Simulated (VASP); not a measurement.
# As (Pm-3m) in VASP: single point with PBEsol

Aim: the single point of As with PBEsol.

Everything below comes from runs of VASP 6.6.1. Logs are shortened: lines on timing, memory, paths and dates and some standing lists are left out, and cuts for length are marked.

## Step 1: The cell of the first run

It takes space group Pm-3m (No. 221, cubic). The conventional cell has a = 2.689 Å, b = 2.689 Å, c = 2.689 Å, α = 90.00°, β = 90.00°, γ = 90.00°. As (site symmetry m-3m) has 6 As at 2.69 Å within 3.5 Å.

This isn't the form of As at room conditions, which is rhombohedral.

## Step 2: Single point, PBEsol

INCAR reads:

```
SYSTEM = As
PREC     = Accurate       ! precision mode
ENCUT    = 500            ! plane-wave cutoff, eV
EDIFF    = 1E-6           ! SCF threshold, eV
ISMEAR   = 0              ! smearing method
SIGMA    = 0.1            ! smearing width, eV
LREAL    = .FALSE.        ! projectors in reciprocal space
LASPH    = .TRUE.         ! aspherical terms in the spheres
NELM     = 120            ! most SCF steps
ALGO     = Normal         ! electronic algorithm
ISIF     = 2              ! what is computed and relaxed
LWAVE    = .FALSE.        ! write WAVECAR
LCHARG   = .TRUE.         ! write CHGCAR
GGA      = PS             ! functional
LELF     = .TRUE.         ! ELF
LVHAR    = .TRUE.       
NBANDS   = 8              ! bands
GGA_COMPAT= .FALSE.
```

KPOINTS reads:

```
regular mesh
0
G
  21 21 21
  0 0 0
```

POSCAR reads:

```
As
1.0
    1.9010764895      1.0975870229      1.5522927912
   -1.9010764895      1.0975870229      1.5522927912
    0.0000000000     -2.1951740459      1.5522927912
As
1
Direct
    0.0000000000      0.0000000000      0.0000000000
```

Potentials or basis: VASP PAW PBE potentials, release 64 (As).

Launch:

```bash
$ cat potpaw_PBE.64/As/POTCAR > POTCAR
$ mpirun -np 1 vasp_std > vasp.out
```

OUTCAR:

```text
SYSTEM = As
   PREC = Accurate
   ENCUT = 500
   EDIFF = 1E-6
   ISMEAR = 0
   LREAL = .FALSE.
   LASPH = .TRUE.
   NELM = 120
   ISIF = 2
   GGA = PS

 ion  position               nearest neighbor table
   1  0.000  0.000  0.000-

  LATTYP: Found a trigonal (rhomboedric) cell.
 ALAT       =     2.6885687645
 COS(alpha) =     0.0000302091

  Lattice vectors:

 A1 = (   1.9010764895,   1.0975870229,   1.5522927912)
 A2 = (  -1.9010764895,   1.0975870229,   1.5522927912)
 A3 = (   0.0000000000,  -2.1951740459,   1.5522927912)

Analysis of symmetry for initial positions (statically):
=====================================================================
 Subroutine PRICEL returns:
 Original cell was already a primitive cell.

 Routine SETGRP: Setting up the symmetry group for a
 trigonal (rhombohedral) supercell.

 Subroutine GETGRP returns: Found 12 space group operations
 (whereof 12 operations were pure point group operations)
 out of a pool of 12 trial point group operations.

The static configuration has the point symmetry D_3d.

Analysis of symmetry for dynamics (positions and initial velocities):
=====================================================================
 Subroutine PRICEL returns:
 Original cell was already a primitive cell.

 Routine SETGRP: Setting up the symmetry group for a
 trigonal (rhombohedral) supercell.

 Subroutine GETGRP returns: Found 12 space group operations
 (whereof 12 operations were pure point group operations)
 out of a pool of 12 trial point group operations.

The dynamic configuration has the point symmetry D_3d.

 Subroutine INISYM returns: Found 12 space group operations
 (whereof 12 operations are pure point group operations),
 and found     1 'primitive' translations

----------------------------------------------------------------------------------------

                                     Primitive cell

  volume of cell :      19.4341

  direct lattice vectors                    reciprocal lattice vectors
     1.901076490  1.097587023  1.552292791     0.263008881  0.151848248  0.214736121
    -1.901076490  1.097587023  1.552292791    -0.263008881  0.151848248  0.214736121
     0.000000000 -2.195174046  1.552292791     0.000000000 -0.303696496  0.214736121

  length of vectors
     2.688568764  2.688568764  2.688568764     0.371945109  0.371945109  0.371945109

  position of ions in fractional coordinates (direct lattice)
     0.000000000  0.000000000  0.000000000

  ion indices of the primitive-cell ions
   primitive index   ion index
                 1           1

----------------------------------------------------------------------------------------

 KPOINTS: regular mesh

Automatic generation of k-mesh.
 Grid dimensions read from file:
 generate k-points for:   21   21   21

 Generating k-lattice:

  Cartesian coordinates                     Fractional coordinates (reciprocal lattice)
     0.012524232  0.007230869  0.010225530     0.047619048 -0.000000000  0.000000000
    -0.012524232  0.007230869  0.010225530    -0.000000000  0.047619048  0.000000000
     0.000000000 -0.014461738  0.010225530     0.000000000  0.000000000  0.047619048

  Length of vectors
     0.017711672  0.017711672  0.017711672

  Shift w.r.t. Gamma in fractional coordinates (k-lattice)
     0.000000000  0.000000000  0.000000000

 Subroutine IBZKPT returns following result:
 ===========================================

 Found    891 irreducible k-points:

 Following reciprocal coordinates:
            Coordinates               Weight
  0.000000  0.000000  0.000000      1.000000
  0.047619  0.000000  0.000000      6.000000
  0.095238  0.000000  0.000000      6.000000
  0.142857  0.000000  0.000000      6.000000
  0.190476  0.000000  0.000000      6.000000
  0.238095  0.000000  0.000000      6.000000
[... 16 lines left out ...]
 -0.428571  0.047619 -0.000000     12.000000
 -0.380952  0.047619  0.000000     12.000000
 [... further k-points ...]
   k-points           NKPTS =    891   k-points in BZ     NKDIM =    891   number of bands    NBANDS=      8
   number of dos      NEDOS =    301   number of ions     NIONS =      1
   total plane-waves  NPLWV =   8000
   dimension x,y,z NGX =    20 NGY =   20 NGZ =   20
   dimension x,y,z NGXF=    40 NGYF=   40 NGZF=   40
   ions per type =               1
   NGX,Y,Z   is equivalent  to a cutoff of  12.37, 12.37, 12.37 a.u.
   NGXF,Y,Z  is equivalent  to a cutoff of  24.73, 24.73, 24.73 a.u.
 SYSTEM =  As
   PREC   = accura    normal or accurate (medium, high low for compatibility)
   ISTART =      0    job   : 0-new  1-cont  2-samecut
   ICHARG =      2    charge: 1-file 2-atom 10-const
   ISPIN  =      1    spin polarized calculation?
   LNONCOLLINEAR =      F non collinear calculations
   LSORBIT =      F    spin-orbit coupling
   LASPH  =      T    aspherical Exc in radial PAW
   ENCUT  =  500.0 eV  36.75 Ry    6.06 a.u.   4.90  4.90  4.90*2*pi/ulx,y,z
   NELM   =    120;   NELMIN=  2; NELMDL= -5     # of ELM steps
   EDIFF  = 0.1E-05   stopping-criterion for ELM
   LREAL  =      F    real-space projection
   EDIFFG = 0.1E-04   stopping-criterion for IOM
   NSW    =      0    number of steps for IOM
   IBRION =     -1    ionic relax: 0-MD 1-quasi-New 2-CG
   NFREE  =      0    steps in history (QN), initial steepest desc. (CG)
   ISIF   =      2    stress and relaxation
   ISYM   =      2    0-nonsym 1-usesym 2-fastsym
   POTIM  = 0.5000    time-step for ionic-motion
   TEBEG  =    0.0;   TEEND  =   0.0 temperature during run
   PSTRESS=    0.0 pullay stress
   NELECT =       5.0000    total number of electrons
   NUPDOWN=      -1.0000    fix difference up-down
   EMIN   =  10.00;   EMAX   =-10.00  energy-range for DOS
   EFERMI =   0.00;   METHOD = LEGACY
   ISMEAR =     0;   SIGMA  =   0.10  broadening in eV -4-tet -1-fermi 0-gaus
   EFERMI_NEDOS =   21; number of points for ismear=-14 and -15
   IALGO  =     38    algorithm
   IMIX   =      4    mixing-type and parameters
     AMIX     =   0.40;   BMIX     =  1.00
     AMIX_MAG =   1.60;   BMIX_MAG =  1.00
  volume/ion in A,a.u.               =      19.43       131.15
  Fermi-wavevector in a.u.,A,eV,Ry     =   1.041223  1.967626 14.750688  1.084145
  Thomas-Fermi vector in A             =   2.175834
   LORBIT       =      0    0 simple, 1 ext, 2 COOP (PROOUT), +10 PAW based schemes
   GGA     = PS    functional components
   LHFCALC =     F    Hartree Fock is set to
   AEXX    =    0.0000 exact exchange contribution
   IVDW    =     0    specifies the selected vdW correction
   LEPSILON=     F    determine dielectric tensor
   LRPA    =     F    only Hartree local field effects (RPA)
 non-spin polarized calculation
 Gauss-broadening in eV      SIGMA  =   0.10
  energy-cutoff  :      500.00
  volume of cell :       19.43
 maximum number of plane-waves:       508
   NGX =  9   NGY =  9   NGZ =  9

 number of electron       5.0000001 magnetization

 Free energy of the ion-electron system (eV)
  ---------------------------------------------------
  ext. energy  EPLUGINS =         0.00000000
  ---------------------------------------------------
  free energy    TOTEN  =        -5.03833350 eV

  energy without entropy =       -5.03693803  energy(sigma->0) =       -5.03763576

 E-fermi :   6.0126     XC(G=0): -10.6307

 val. band max:        6.0083470509   @ k =   0.3333   0.2381   0.1429
 cond. band min:       6.0815696100   @ k =  -0.2857   0.2857   0.2857
 fundamental gap:      0.0732225591
 Fermi energy:         6.0126090452

 k-point     1 :       0.0000    0.0000    0.0000
  band No.  band energies     occupation
      1      -9.1457      2.00000
      2      10.2125      0.00000
      3      10.2125      0.00000
      4      10.2128      0.00000
      5      14.5198      0.00000
      6      14.5198      0.00000
      7      16.5478      0.00000
      8      31.1638      0.00000

 k-point     2 :       0.0476    0.0000    0.0000
  band No.  band energies     occupation
      1      -9.1031      2.00000
      2       9.5826      0.00000
      3      10.2504      0.00000
      4      10.2506      0.00000
      5      14.5579      0.00000
      6      15.0153      0.00000
      7      16.7943      0.00000
      8      30.3270      0.00000

 k-point     3 :       0.0952    0.0000    0.0000
  band No.  band energies     occupation
      1      -8.9756      2.00000
      2       8.2614      0.00000
      3      10.3630      0.00000
      4      10.3632      0.00000
      5      14.6717      0.00000
      6      15.7010      0.00000
      7      17.7616      0.00000
      8      28.9131      0.00000

 k-point     4 :       0.1429    0.0000    0.0000
  band No.  band energies     occupation
      1      -8.7648      2.00000
      2       6.7730      0.00000
      3      10.5468      0.00000
      4      10.5470      0.00000
      5      14.8594      0.00000
      6      16.1206      0.00000
      7      19.3655      0.00000
      8      27.4687      0.00000

 k-point     5 :       0.1905    0.0000    0.0000
  band No.  band energies     occupation
      1      -8.4734      2.00000
      2       5.2843      2.00000
      3      10.7954      0.00000
      4      10.7955      0.00000
      5      15.1178      0.00000
      6      16.4877      0.00000
      7      21.1767      0.00000
      8      26.0858      0.00000
[... 177 lines left out ...]
 k-point    22 :      -0.4762    0.0476   -0.0000
  band No.  band energies     occupation
      1      -5.9124      2.00000
      2      -0.9998      2.00000
      3      12.0366      0.00000
      4      12.5940      0.00000
      5      17.6056      0.00000
      6      18.9217      0.00000
      7      20.8876      0.00000
      8      20.9288      0.00000

 k-point    23 :      -0.4286    0.0476   -0.0000
  band No.  band energies     occupation
      1      -6.1989      2.00000
      2      -0.5273      2.00000
      3      11.8700      0.00000
      4      12.4407      0.00000
      5      17.3790      0.00000
      6      18.8708      0.00000
      7      20.6520      0.00000
      8      21.2076      0.00000

 k-point    24 :      -0.3810    0.0476    0.0000
  band No.  band energies     occupation
      1      -6.6488      2.00000
      2       0.2935      2.00000
      3      11.5797      0.00000
      4      12.1703      0.00000
      5      17.0097      0.00000
      6      18.5783      0.00000
      7      20.9247      0.00000
      8      21.8111      0.00000

 [... further k-points ...]
[... 5 lines left out ...]
  --------------------------------------------------------------------------------------
  -------------------------------------------------------------------------------------
  Total        0.0421336      0.0421336      0.0417565      0.0000000     -0.0000000      0.0000000
  in kB        3.4735704      3.4735704      3.4424797      0.0000000     -0.0000000      0.0000000
  external PRESSURE =       3.4632068 kB  Pullay stress =       0.0000000 kB

 VOLUME and BASIS-vectors are now :
 -----------------------------------------------------------------------------
  energy-cutoff  :      500.00
  volume of cell :       19.43
      direct lattice vectors                 reciprocal lattice vectors
     1.901076490  1.097587023  1.552292791     0.263008881  0.151848248  0.214736121
    -1.901076490  1.097587023  1.552292791    -0.263008881  0.151848248  0.214736121
     0.000000000 -2.195174046  1.552292791     0.000000000 -0.303696496  0.214736121

 POSITION                                       TOTAL-FORCE (eV/Angst)
 -----------------------------------------------------------------------------------
      0.00000      0.00000      0.00000         0.000000      0.000000      0.000000
 -----------------------------------------------------------------------------------
    total drift:                                0.000000      0.000000      0.000000

  FREE ENERGIE OF THE ION-ELECTRON SYSTEM (eV)
  ---------------------------------------------------
  free  energy   TOTEN  =        -5.0383334977 eV

  energy  without entropy=       -5.0369380320  energy(sigma->0) =       -5.03763576
```

Wall time 91 s (1 thread of AMD EPYC (Zen 3), shared host); peak memory 0.2 GiB.

Results:

```yaml
Free_energy: -5.0383 eV
Pressure: 0.3 GPa
Band_gap_on_the_k_mesh: zero (an odd number of electrons rules out a gap without spin polarisation)
```

Levels at points of the mesh, in eV from the Fermi level:
| k point | band 1 | band 2 | band 3 | band 4 | band 5 | band 6 | band 7 | band 8 |
| --- | --- | --- | --- | --- | --- | --- | --- | --- |
| (0.00, 0.00, 0.00) | -15.16 | 4.20 | 4.20 | 4.20 | 8.51 | 8.51 | 10.54 | 25.15 |

Caveat: the PAW data sets were made with another functional, which shifts forces and pressure a little; an odd number of electrons without spin polarisation forces a metal; a magnetic or distorted state may lie lower.

The gap in the log of VASP goes by the Fermi energy; the results here count the filled bands.